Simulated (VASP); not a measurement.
A run of VASP 6.6.1:

Contents of INCAR:

```
SYSTEM = MnSb
PREC     = Accurate       ! precision mode
ENCUT    = 500            ! plane-wave cutoff, eV
EDIFF    = 1E-6           ! SCF threshold, eV
ISMEAR   = -1             ! smearing method
SIGMA    = 0.1            ! smearing width, eV
LREAL    = .False.        ! projectors in reciprocal space
LASPH    = .True.         ! aspherical terms in the spheres
NELM     = 120            ! most SCF steps
ALGO     = Normal         ! electronic algorithm
ISIF     = 2              ! what is computed and relaxed
LWAVE    = .False.        ! write WAVECAR
LCHARG   = .False.        ! write CHGCAR
GGA      = PS             ! functional
NBANDS   = 26             ! bands
GGA_COMPAT= .False.
```

The input KPOINTS:

```
Automatic mesh
0
Gamma
  9 9 9
  0 0 0
```

The input POSCAR:

```
MnSb
1.0
    0.0000000000      2.7950160000      2.7950160000
    5.5900320000      0.0000000000      5.5900320000
    2.7950160000      2.7950160000      0.0000000000
Mn Sb
2 2
Direct
    0.0000000000      0.0000000000      0.0000000000
    0.0000000000      0.5000000000      0.0000000000
    0.5000000000      0.2500000000      0.5000000000
    0.5000000000      0.7500000000      0.5000000000
```

Potentials or basis: VASP PAW PBE potentials, release 64 (Mn_pv, Sb).

Launch:

```console
$ cat potpaw_PBE.64/Mn_pv/POTCAR potpaw_PBE.64/Sb/POTCAR > POTCAR
$ mpirun -np 1 vasp_std > vasp.out
```

Hardware: 1 thread of Intel Xeon 8481C, on a shared host.

Question: How long does it take, and how much memory?

Answer: Run time: 4 min on 1 thread of Intel Xeon 8481C, on a shared host, peak memory 0.33 GiB. Counts: scf iterations 15, k points 85.
